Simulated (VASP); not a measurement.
Here is a VASP 6.6.1 calculation.

Contents of INCAR:

```
ALGO = Normal ; EDIFF = 1E-7
EDIFFG = -0.002 ; ENCUT = 450
GGA = PS ; GGA_COMPAT = F
IBRION = 2 ; ISIF = 2
ISMEAR = 0 ; LASPH = T
LCHARG = F ; LREAL = F
LWAVE = F ; NELM = 120
NELMIN = 4 ; NSW = 60
PREC = Accurate ; SIGMA = 0.02
```

Contents of KPOINTS:

```
k-points
0
Gamma
  9 9 9
```

Contents of POSCAR:

```
AlAs
1.0
   -0.0230920270      2.8204720448      2.8204720448
    2.8204720448     -0.0230920270      2.8204720448
    2.8204720448      2.8204720448     -0.0230920270
Al As
1 1
Direct
   -0.0006548779     -0.0006548779     -0.0006548779
    0.2506548779      0.2506548779      0.2506548779
```

Potentials or basis: VASP PAW PBE potentials, release 64 (Al, As).

Command:

```sh
$ cat potpaw_PBE.64/Al/POTCAR potpaw_PBE.64/As/POTCAR > POTCAR
$ mpirun -np 1 vasp_std > vasp.out
```

Task: What does it give for the band gap on the k mesh?

Result: 1.32 eV (least direct gap 1.89 eV).

Final structure:
```
CELL_PARAMETERS angstrom
-0.02309 2.82047 2.82047
2.82047 -0.02309 2.82047
2.82047 2.82047 -0.02309
ATOMIC_POSITIONS crystal
Al 0.99935 0.99935 0.99935
As 0.25065 0.25065 0.25065
```

Caveat: the cell differs from its parent crystal (strained cell); the relaxation stopped at its first step, so nothing moved; an odd mesh through Γ misses points on the zone boundary, where band edges can lie.

Cost: the PBEsol relaxation behind this (2 atoms in its input) took 35 s on one MPI rank of AMD EPYC 7R13. The host was shared with other jobs, which can slow a run.
